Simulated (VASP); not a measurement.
# Fe5Co3 (Im-3m) in VASP: single point with PBE

Aim: the single point of Fe5Co3 with PBE.

Everything below comes from runs of VASP 6.6.1. Logs are shortened: lines on timing, memory, paths and dates and some standing lists are left out, and cuts for length are marked.

## (1) The cell of the first run

It takes space group Im-3m (No. 229, cubic). Conventional cell: a = 5.751 Å, b = 5.751 Å, c = 5.751 Å, α = 90.00°, β = 90.00°, γ = 90.00°. Fe (site symmetry m-3m) has 8 Fe at 2.49 Å and 6 Co at 2.88 Å within 3.3 Å. Within 3.3 Å of Fe (site symmetry -3m) lie 8 Fe at 2.49 to 2.88 Å and 6 Co at 2.49 Å. Co (site symmetry 4/mmm) has 10 Fe at 2.49 to 2.88 Å and 4 Co at 2.88 Å within 3.3 Å.

## (2) Single point, PBE, collinear spin, ferromagnetic start (11.89 Å³/atom)

Contents of INCAR:

```
SYSTEM = Fe5Co3
PREC = Accurate
ENCUT = 520
EDIFF = 1E-6
ISMEAR = 0
SIGMA = 0.1
LREAL = .FALSE.
LASPH = .TRUE.
NELM = 150
ALGO = Normal
ISIF = 2
LWAVE = .FALSE.
LCHARG = .FALSE.
ISPIN = 2
MAGMOM = 2.7 3.02 3.02 3.02 3.02 2 2 2
LORBIT = 11
LMAXMIX = 4
GGA = PE
NBANDS = 48
```

Contents of KPOINTS:

```
regular mesh
0
G
  10 10 10
  0 0 0
```

Contents of POSCAR:

```
Fe5Co3
1.0
   -2.8752594712      2.8752594712      2.8752594712
    2.8752594712     -2.8752594712      2.8752594712
    2.8752594712      2.8752594712     -2.8752594712
Fe Co
5 3
Direct
    0.0000000000      0.0000000000      0.0000000000
    0.0000000000      0.0000000000      0.5000000000
    0.0000000000      0.5000000000      0.0000000000
    0.5000000000      0.0000000000      0.0000000000
    0.5000000000      0.5000000000      0.5000000000
    0.0000000000      0.5000000000      0.5000000000
    0.5000000000      0.5000000000      0.0000000000
    0.5000000000      0.0000000000      0.5000000000
```

Potentials or basis: VASP PAW PBE potentials, release 64 (Fe, Co).

Command:

```sh
> cat potpaw_PBE.64/Fe/POTCAR potpaw_PBE.64/Co/POTCAR > POTCAR
> mpirun -np 1 vasp_std > vasp.out
```

OUTCAR:

```text
SYSTEM = Fe5Co3
   PREC = Accurate
   ENCUT = 520
   EDIFF = 1E-6
   ISMEAR = 0
   LREAL = .FALSE.
   LASPH = .TRUE.
   NELM = 150
   ISIF = 2
   ISPIN = 2
   LORBIT = 11
   GGA = PE

 ion  position               nearest neighbor table
   1  0.000  0.000  0.000-   2 2.49   3 2.49   4 2.49   5 2.49   2 2.49   3 2.49   4 2.49   5 2.49
                             7 2.88   6 2.88   8 2.88   8 2.88   7 2.88   6 2.88
   2  0.000  0.000  0.500-   1 2.49   6 2.49   7 2.49   8 2.49   1 2.49   6 2.49   8 2.49   7 2.49
                             4 2.88   3 2.88   5 2.88   4 2.88   5 2.88   3 2.88
   3  0.000  0.500  0.000-   1 2.49   6 2.49   7 2.49   8 2.49   6 2.49   1 2.49   7 2.49   8 2.49
                             4 2.88   2 2.88   5 2.88   5 2.88   4 2.88   2 2.88
   4  0.500  0.000  0.000-   1 2.49   6 2.49   7 2.49   8 2.49   8 2.49   7 2.49   1 2.49   6 2.49
                             3 2.88   5 2.88   5 2.88   2 2.88   3 2.88   2 2.88
   5  0.500  0.500  0.500-   1 2.49   6 2.49   7 2.49   8 2.49   7 2.49   8 2.49   6 2.49   1 2.49
                             3 2.88   4 2.88   4 2.88   3 2.88   2 2.88   2 2.88
   6  0.000  0.500  0.500-   2 2.49   3 2.49   4 2.49   5 2.49   3 2.49   2 2.49   5 2.49   4 2.49
                             7 2.88   1 2.88   8 2.88   7 2.88   8 2.88   1 2.88
   7  0.500  0.500  0.000-   2 2.49   3 2.49   4 2.49   5 2.49   5 2.49   4 2.49   3 2.49   2 2.49
                             6 2.88   8 2.88   8 2.88   6 2.88   1 2.88   1 2.88
   8  0.500  0.000  0.500-   2 2.49   3 2.49   4 2.49   5 2.49   4 2.49   5 2.49   2 2.49   3 2.49
                             6 2.88   7 2.88   7 2.88   1 2.88   6 2.88   1 2.88

  LATTYP: Found a body centered cubic cell.
 ALAT       =     5.7505189424

  Lattice vectors:

 A1 = (  -2.8752594712,   2.8752594712,   2.8752594712)
 A2 = (   2.8752594712,  -2.8752594712,   2.8752594712)
 A3 = (   2.8752594712,   2.8752594712,  -2.8752594712)

Analysis of symmetry for initial positions (statically):
=====================================================================
 Subroutine PRICEL returns:
 Original cell was already a primitive cell.

 Routine SETGRP: Setting up the symmetry group for a
 body centered cubic supercell.

 Subroutine GETGRP returns: Found 48 space group operations
 (whereof 48 operations were pure point group operations)
 out of a pool of 48 trial point group operations.

The static configuration has the point symmetry O_h .

Analysis of symmetry for dynamics (positions and initial velocities):
=====================================================================
 Subroutine PRICEL returns:
 Original cell was already a primitive cell.

 Routine SETGRP: Setting up the symmetry group for a
 body centered cubic supercell.

 Subroutine GETGRP returns: Found 48 space group operations
 (whereof 48 operations were pure point group operations)
 out of a pool of 48 trial point group operations.

The dynamic configuration has the point symmetry O_h .

Analysis of structural, dynamic, and magnetic symmetry:
=====================================================================
 Subroutine PRICEL returns:
 Original cell was already a primitive cell.

 Routine SETGRP: Setting up the symmetry group for a
 body centered cubic supercell.

 Subroutine GETGRP returns: Found 48 space group operations
 (whereof 48 operations were pure point group operations)
 out of a pool of 48 trial point group operations.

The overall configuration has the point symmetry O_h .

 Subroutine INISYM returns: Found 48 space group operations
 (whereof 48 operations are pure point group operations),
 and found     1 'primitive' translations

----------------------------------------------------------------------------------------

                                     Primitive cell

  volume of cell :      95.0804

  direct lattice vectors                    reciprocal lattice vectors
    -2.875259471  2.875259471  2.875259471     0.000000000  0.173897349  0.173897349
     2.875259471 -2.875259471  2.875259471     0.173897349  0.000000000  0.173897349
     2.875259471  2.875259471 -2.875259471     0.173897349  0.173897349  0.000000000

  length of vectors
     4.980095489  4.980095489  4.980095489     0.245927990  0.245927990  0.245927990

  position of ions in fractional coordinates (direct lattice)
     0.000000000  0.000000000  0.000000000
     0.000000000  0.000000000  0.500000000
     0.000000000  0.500000000  0.000000000
     0.500000000  0.000000000  0.000000000
     0.500000000  0.500000000  0.500000000
     0.000000000  0.500000000  0.500000000
     0.500000000  0.500000000  0.000000000
[... 78 lines left out ...]
   ISPIN  =      2    spin polarized calculation?
   LNONCOLLINEAR =      F non collinear calculations
   LSORBIT =      F    spin-orbit coupling
   LASPH  =      T    aspherical Exc in radial PAW
   ENCUT  =  520.0 eV  38.22 Ry    6.18 a.u.   9.26  9.26  9.26*2*pi/ulx,y,z
   NELM   =    150;   NELMIN=  2; NELMDL= -5     # of ELM steps
   EDIFF  = 0.1E-05   stopping-criterion for ELM
   LREAL  =      F    real-space projection
   EDIFFG = 0.1E-04   stopping-criterion for IOM
   NSW    =      0    number of steps for IOM
   IBRION =     -1    ionic relax: 0-MD 1-quasi-New 2-CG
   NFREE  =      0    steps in history (QN), initial steepest desc. (CG)
   ISIF   =      2    stress and relaxation
   ISYM   =      2    0-nonsym 1-usesym 2-fastsym
   POTIM  = 0.5000    time-step for ionic-motion
   TEBEG  =    0.0;   TEEND  =   0.0 temperature during run
   PSTRESS=    0.0 pullay stress
   NELECT =      67.0000    total number of electrons
   NUPDOWN=      -1.0000    fix difference up-down
   EMIN   =  10.00;   EMAX   =-10.00  energy-range for DOS
   EFERMI =   0.00;   METHOD = LEGACY
   ISMEAR =     0;   SIGMA  =   0.10  broadening in eV -4-tet -1-fermi 0-gaus
   EFERMI_NEDOS =   21; number of points for ismear=-14 and -15
   IALGO  =     38    algorithm
   IMIX   =      4    mixing-type and parameters
     AMIX     =   0.40;   BMIX     =  1.00
     AMIX_MAG =   1.60;   BMIX_MAG =  1.00
  volume/ion in A,a.u.               =      11.89        80.20
  Fermi-wavevector in a.u.,A,eV,Ry     =   1.456809  2.752971 28.875557  2.122294
  Thomas-Fermi vector in A             =   2.573684
   LORBIT       =     11    0 simple, 1 ext, 2 COOP (PROOUT), +10 PAW based schemes
   GGA     = PE    functional components
   LHFCALC =     F    Hartree Fock is set to
   AEXX    =    0.0000 exact exchange contribution
   IVDW    =     0    specifies the selected vdW correction
   LEPSILON=     F    determine dielectric tensor
   LRPA    =     F    only Hartree local field effects (RPA)
 spin polarized calculation
 Gauss-broadening in eV      SIGMA  =   0.10
  energy-cutoff  :      520.00
  volume of cell :       95.08
 maximum number of plane-waves:      2587
 NGX is ok and might be reduce to    40

 number of electron      66.9999972 magnetization      18.5151904

 Free energy of the ion-electron system (eV)
  ---------------------------------------------------
  ext. energy  EPLUGINS =         0.00000000
  ---------------------------------------------------
  free energy    TOTEN  =       -62.79263932 eV

  energy without entropy =      -62.77937028  energy(sigma->0) =      -62.78600480

 E-fermi :   7.1187     XC(G=0): -12.8622

 val. band max:        7.1001926205   @ k =   0.5000   0.5000   0.4000
 cond. band min:       7.1215045647   @ k =   0.5000   0.5000   0.3000
 fundamental gap:      0.0213119442
 Fermi energy:         7.1187265206

 spin component 1

 k-point     1 :       0.0000    0.0000    0.0000
  band No.  band energies     occupation
      1      -1.5274      1.00000
      2       1.8388      1.00000
      3       1.8388      1.00000
      4       1.9281      1.00000
      5       2.0206      1.00000
      6       2.0206      1.00000
[... 1141 lines left out ...]
     44       7.6201      0.00000
     45       8.7491      0.00000

 [... further k-points ...]

 spin component 2

 k-point     1 :       0.0000    0.0000    0.0000
  band No.  band energies     occupation
      1      -1.3937      1.00000
      2       3.2748      1.00000
      3       3.2748      1.00000
      4       3.3038      1.00000
      5       3.3038      1.00000
      6       3.3038      1.00000
[... 1141 lines left out ...]
     44       9.6339      0.00000
     45      10.1980      0.00000

 [... further k-points ...]

 [bands above 45 left out]

------------------------ aborting loop because EDIFF is reached ----------------------------------------

  FORCE on cell =-STRESS in cart. coord.  units (eV):
  Direction    XX          YY          ZZ          XY          YZ          ZX
  --------------------------------------------------------------------------------------
  -------------------------------------------------------------------------------------
  Total       -3.4436311     -3.4436311     -3.4436311     -0.0000000     -0.0000000      0.0000000
  in kB      -58.0277972    -58.0277972    -58.0277972     -0.0000000     -0.0000000      0.0000000
  external PRESSURE =     -58.0277972 kB  Pullay stress =       0.0000000 kB

 VOLUME and BASIS-vectors are now :
 -----------------------------------------------------------------------------
  energy-cutoff  :      520.00
  volume of cell :       95.08
      direct lattice vectors                 reciprocal lattice vectors
    -2.875259471  2.875259471  2.875259471     0.000000000  0.173897349  0.173897349
     2.875259471 -2.875259471  2.875259471     0.173897349  0.000000000  0.173897349
     2.875259471  2.875259471 -2.875259471     0.173897349  0.173897349  0.000000000

 POSITION                                       TOTAL-FORCE (eV/Angst)
 -----------------------------------------------------------------------------------
      0.00000      0.00000      0.00000        -0.000000      0.000000     -0.000000
      1.43763      1.43763     -1.43763        -0.000000      0.000000      0.000000
      1.43763     -1.43763      1.43763        -0.000000      0.000000      0.000000
     -1.43763      1.43763      1.43763         0.000000     -0.000000     -0.000000
      1.43763      1.43763      1.43763        -0.000000     -0.000000     -0.000000
      2.87526      0.00000      0.00000         0.000000     -0.000000      0.000000
      0.00000      0.00000      2.87526        -0.000000     -0.000000      0.000000
      0.00000      2.87526      0.00000         0.000000     -0.000000     -0.000000
 -----------------------------------------------------------------------------------
    total drift:                                0.000000     -0.000000      0.000000

  FREE ENERGIE OF THE ION-ELECTRON SYSTEM (eV)
  ---------------------------------------------------
  free  energy   TOTEN  =       -62.7926393200 eV

  energy  without entropy=      -62.7793702831  energy(sigma->0) =      -62.78600480

 total charge

# of ion       s       p       d       tot
------------------------------------------
    1        0.465   0.489   6.240   7.193
    2        0.462   0.502   6.144   7.109
    3        0.462   0.502   6.144   7.109
    4        0.462   0.502   6.144   7.109
    5        0.462   0.502   6.144   7.109
    6        0.470   0.487   7.223   8.180
    7        0.470   0.487   7.223   8.180
    8        0.470   0.487   7.223   8.180
--------------------------------------------------
tot          3.724   3.958  52.485  60.167

 magnetization (x)

# of ion       s       p       d       tot
------------------------------------------
    1       -0.004  -0.049   2.507   2.454
    2       -0.003  -0.051   2.791   2.736
    3       -0.003  -0.051   2.791   2.736
    4       -0.003  -0.051   2.791   2.736
    5       -0.003  -0.051   2.791   2.736
    6       -0.016  -0.063   1.827   1.748
    7       -0.016  -0.063   1.827   1.748
    8       -0.016  -0.063   1.827   1.748
--------------------------------------------------
tot         -0.067  -0.443  19.152  18.642
```

Run time: 20 min. Hardware: 1 thread of Oxide Virtual Turin-like, shared host; peak memory 0.46 GiB.

What came out:

| Item | Value |
| --- | --- |
| Free energy | -62.7926 eV |
| Pressure | -5.8 GPa |
| Net moment | 18.52 μB per cell |
| Site moments | Fe +2.45, +2.74 (each value once); Co +1.75 μB |
| Valence electrons inside the program's atomic spheres | Fe 7.19, 7.11 (each value once); Co 8.18 |

Levels at points of the mesh, in eV from the Fermi level:
Spin up:
```tsv
k point	band 39	band 40	band 41	band 42	band 43	band 44	band 45	band 46	band 47	band 48
(0.00, 0.00, 0.00)	-0.30	-0.30	-0.30	0.01	0.01	0.01	0.11	0.11	0.11	5.99
(0.50, 0.00, 0.00)	-1.38	-1.22	-0.71	-0.49	1.34	1.44	1.53	1.53	4.33	4.34
(0.50, 0.50, 0.50)	-1.58	-1.58	-0.73	-0.54	-0.54	-0.52	-0.52	-0.52	7.65	7.65
```
Spin down:
| k point | band 20 | band 21 | band 22 | band 23 | band 24 | band 25 | band 26 | band 27 | band 28 | band 29 |
| --- | --- | --- | --- | --- | --- | --- | --- | --- | --- | --- |
| (0.00, 0.00, 0.00) | 0.04 | 0.04 | 0.19 | 0.19 | 0.19 | 0.63 | 0.64 | 0.64 | 0.67 | 0.87 |
| (0.50, 0.00, 0.00) | -1.26 | -1.18 | -0.86 | -0.81 | -0.37 | 0.19 | 0.37 | 0.48 | 0.56 | 0.56 |
| (0.50, 0.50, 0.50) | -0.90 | -0.90 | -0.68 | -0.68 | -0.68 | -0.13 | -0.13 | -0.13 | -0.12 | -0.12 |

Caveat: the cell stands under tension.
